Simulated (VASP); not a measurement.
# P in VASP: a series of runs, part 2 of 2

VASP 6.6.1. Earlier steps stand in the parts before.

### Step 3. Relaxation of cell and atoms, PBE

INCAR

```
SYSTEM = P
ALGO = Normal
EDIFF = 1E-6
EDIFFG = -0.01
ENCUT = 600
GGA = PE
IBRION = 2
ISIF = 3
ISMEAR = 0
LASPH = .TRUE.
LCHARG = .FALSE.
LREAL = .FALSE.
LWAVE = .FALSE.
NELM = 60
NSW = 100
PREC = Accurate
SIGMA = 0.1
```

KPOINTS

```
k-points
0
G
  8 8 20
  0 0 0
```

POSCAR

```
P
1.0
    5.7323327736      0.0000000000      0.0000000000
    0.0000000000      5.7323327736      0.0000000000
    0.0000000000      0.0000000000      2.3996727498
P
4
Direct
    0.6977672866      0.0000000000      0.0000000000
    0.3022327134      0.0000000000      0.0000000000
    0.0000000000      0.6977672866      0.0000000000
    0.0000000000      0.3022327134      0.0000000000
```

Potentials or basis: VASP PAW PBE potentials, release 64 (P).

The run is started by

```
$ cat potpaw_PBE.64/P/POTCAR > POTCAR
$ mpirun -np 1 vasp_std > vasp.out
```

OUTCAR:

```text
SYSTEM = P
   EDIFF = 1E-6
   EDIFFG = -0.01
   ENCUT = 600
   GGA = PE
   IBRION = 2
   ISIF = 3
   ISMEAR = 0
   LASPH = .TRUE.
   LREAL = .FALSE.
   NELM = 60
   NSW = 100
   PREC = Accurate

 ion  position               nearest neighbor table
   1  0.698  0.000  0.000-   2 2.27   3 2.45   4 2.45
   2  0.302  0.000  0.000-   1 2.27   3 2.45   4 2.45
   3  0.000  0.698  0.000-   4 2.27   2 2.45   1 2.45
   4  0.000  0.302  0.000-   3 2.27   2 2.45   1 2.45

  LATTYP: Found a simple tetragonal cell.
 ALAT       =     5.7323327736
 C/A-ratio  =     0.4186206287

  Lattice vectors:

 A1 = (   5.7323327736,   0.0000000000,   0.0000000000)
 A2 = (   0.0000000000,   5.7323327736,   0.0000000000)
 A3 = (   0.0000000000,   0.0000000000,   2.3996727498)

Analysis of symmetry for initial positions (statically):
=====================================================================
 Subroutine PRICEL returns:
 Original cell was already a primitive cell.

 Routine SETGRP: Setting up the symmetry group for a
 simple tetragonal supercell.

 Subroutine GETGRP returns: Found 16 space group operations
 (whereof 16 operations were pure point group operations)
 out of a pool of 16 trial point group operations.

The static configuration has the point symmetry D_4h.
[... 176 lines left out ...]
  in kB        4.6649771      4.6649771      0.2734541      0.0000000      0.0000000      0.0000000
  external PRESSURE =       3.2011361 kB  Pullay stress =       0.0000000 kB
[... 177 lines left out ...]
--------------------------------------- Ionic step        6  -------------------------------------------

 number of electron      20.0000000 magnetization

 Free energy of the ion-electron system (eV)
  ---------------------------------------------------
  ext. energy  EPLUGINS =         0.00000000
  ---------------------------------------------------
  free energy    TOTEN  =       -20.46201330 eV

  energy without entropy =      -20.45341518  energy(sigma->0) =      -20.45771424

 E-fermi :   6.2064     XC(G=0):  -9.3104

 val. band max:        6.2031861880   @ k =   0.2500   0.1250   0.3000
 cond. band min:       6.2077146238   @ k =   0.2500   0.2500   0.4000
 fundamental gap:      0.0045284358
 Fermi energy:         6.2064352473

 k-point     1 :       0.0000    0.0000    0.0000
  band No.  band energies     occupation
      1      -9.8185      2.00000
      2      -6.8762      2.00000
      3      -5.7978      2.00000
      4      -5.7978      2.00000
      5      -2.2997      2.00000
      6       0.7751      2.00000
      7       2.7404      2.00000
      8       2.7404      2.00000
      9       5.9813      1.99854
     10       7.7427      0.00000
     11       7.7427      0.00000
     12       8.1756      0.00000
     13       9.8934      0.00000
     14      11.9466      0.00000
[... 377 lines left out ...]
      1      -9.2248      2.00000
      2      -8.1666      2.00000
      3      -6.3157      2.00000
      4      -4.4269      2.00000
      5      -0.2903      2.00000
      6       0.0404      2.00000
      7       0.9977      2.00000
      8       3.8409      2.00000
      9       4.7623      2.00000
     10       6.8265      0.00000
     11       7.6262      0.00000
     12       9.9262      0.00000
     13      11.1460      0.00000
     14      11.3668      0.00000

 [... further k-points ...]
[... 5 lines left out ...]
  --------------------------------------------------------------------------------------
  -------------------------------------------------------------------------------------
  Total        0.0145637      0.0145637      0.0388574      0.0000000      0.0000000      0.0000000
  in kB        0.2946425      0.2946425      0.7861370      0.0000000      0.0000000      0.0000000
  external PRESSURE =       0.4584740 kB  Pullay stress =       0.0000000 kB
[... 19 lines left out ...]
  FREE ENERGIE OF THE ION-ELECTRON SYSTEM (eV)
  ---------------------------------------------------
  free  energy   TOTEN  =       -20.4620132996 eV

  energy  without entropy=      -20.4534151798  energy(sigma->0) =      -20.45771424

 reached required accuracy - stopping structural energy minimisation
```

OSZICAR:

```text
N       E                     dE             d eps       ncg     rms          rms(c)
DAV:   1     0.839724942253E+02    0.83972E+02   -0.92955E+03  4620   0.136E+03
DAV:   2    -0.146059314847E+02   -0.98578E+02   -0.95774E+02  6078   0.198E+02
[... 42 lines left out ...]
   5 F= -.20461965E+02 E0= -.20457794E+02  d E =-.922437E-03
       N       E                     dE             d eps       ncg     rms          rms(c)
DAV:   1    -0.204620742867E+02   -0.10876E-03   -0.75714E-03  5148   0.544E-01    0.755E-02
DAV:   2    -0.204620489466E+02    0.25340E-04   -0.46468E-04  6006   0.157E-01    0.377E-02
DAV:   3    -0.204620182652E+02    0.30681E-04   -0.28944E-05  5668   0.378E-02    0.169E-02
DAV:   4    -0.204620127727E+02    0.54925E-05   -0.15046E-05  5466   0.245E-02    0.459E-03
DAV:   5    -0.204620132996E+02   -0.52694E-06   -0.88191E-07  2844   0.703E-03
   6 F= -.20462013E+02 E0= -.20457714E+02  d E =-.485116E-04
```

CONTCAR:

```text
P
   1.00000000000000
     5.7440894435810321    0.0000000000000000    0.0000000000000000
    -0.0000000000000000    5.7440894435810321    0.0000000000000000
    -0.0000000000000000    0.0000000000000000    2.4001819629933285
  P
     4
Direct
     0.7004547020499207    0.0000000000000000    0.0000000000000000
     0.2995452979500792    0.0000000000000000    0.0000000000000000
     1.0000000000000000    0.7004547020499207    0.0000000000000000
     1.0000000000000000    0.2995452979500792    0.0000000000000000

  0.00000000E+00  0.00000000E+00  0.00000000E+00
  0.00000000E+00  0.00000000E+00  0.00000000E+00
  0.00000000E+00  0.00000000E+00  0.00000000E+00
  0.00000000E+00  0.00000000E+00  0.00000000E+00
```

Wall time 7 min (1 thread of Intel Xeon Platinum 8488C (Sapphire Rapids), shared host); peak memory 0.31 GiB.

Results:

* Free energy: -20.4620 eV
* Relaxed volume: 19.80 Å³/atom
* Relaxed cell: a = 5.744 Å, b = 5.744 Å, c = 2.400 Å, α = 90.00°, β = 90.00°, γ = 90.00°
* Space group after relaxing (to 0.1 Å): P4/mmm (No. 123)
* Energy gained by relaxing: 1.0 meV/atom
* Ionic steps: 6
* Pressure after relaxing: 0.0 GPa
* Band gap on the k mesh: zero (bands 10 and 11 overlap by 4.15 eV)

The path:
```csv
step,energy change (eV),largest force (eV/Å),pressure (GPa),volume (Å³)
1,0.0000,0.1255,0.32,78.85
2,-0.0027,0.0673,-0.05,79.30
3,-0.0030,0.0447,-0.23,79.52
4,-0.0039,0.0122,-0.08,79.34
5,-0.0040,0.0068,-0.06,79.31
6,-0.0040,0.0010,0.05,79.19
```

Final structure:
```cif
data_structure
_symmetry_space_group_name_H-M 'P 1'
_symmetry_Int_Tables_number 1
_cell_length_a 5.7441
_cell_length_b 5.7441
_cell_length_c 2.4002
_cell_angle_alpha 90.000
_cell_angle_beta 90.000
_cell_angle_gamma 90.000
_cell_volume 79.19
loop_
_atom_site_label
_atom_site_type_symbol
_atom_site_fract_x
_atom_site_fract_y
_atom_site_fract_z
_atom_site_occupancy
P1 P 0.70045 0.00000 0.00000 1
P2 P 0.29955 0.00000 0.00000 1
P3 P 0.00000 0.70045 0.00000 1
P4 P 0.00000 0.29955 0.00000 1
```

Levels at points of the mesh, in eV from the Fermi level:
| k point | band 7 | band 8 | band 9 | band 10 | band 11 | band 12 | band 13 | band 14 |
| --- | --- | --- | --- | --- | --- | --- | --- | --- |
| (0.00, 0.00, 0.00) | -3.47 | -3.47 | -0.23 | 1.54 | 1.54 | 1.97 | 3.69 | 5.74 |
| (0.50, 0.00, 0.00) | -5.20 | -2.61 | -1.28 | 0.64 | 2.18 | 2.66 | 5.03 | 5.47 |
| (0.50, 0.50, 0.00) | -6.11 | -2.57 | -1.12 | 0.24 | 0.24 | 3.25 | 7.10 | 7.10 |
| (0.00, 0.00, 0.50) | -5.05 | -5.05 | -4.98 | -1.92 | 0.80 | 0.80 | 1.32 | 4.38 |
| (0.50, 0.00, 0.50) | -5.04 | -4.35 | -3.02 | -2.63 | -0.36 | 1.57 | 3.00 | 3.21 |
| (0.50, 0.50, 0.50) | -3.19 | -2.95 | -2.78 | -2.78 | -2.45 | 1.74 | 2.34 | 2.49 |
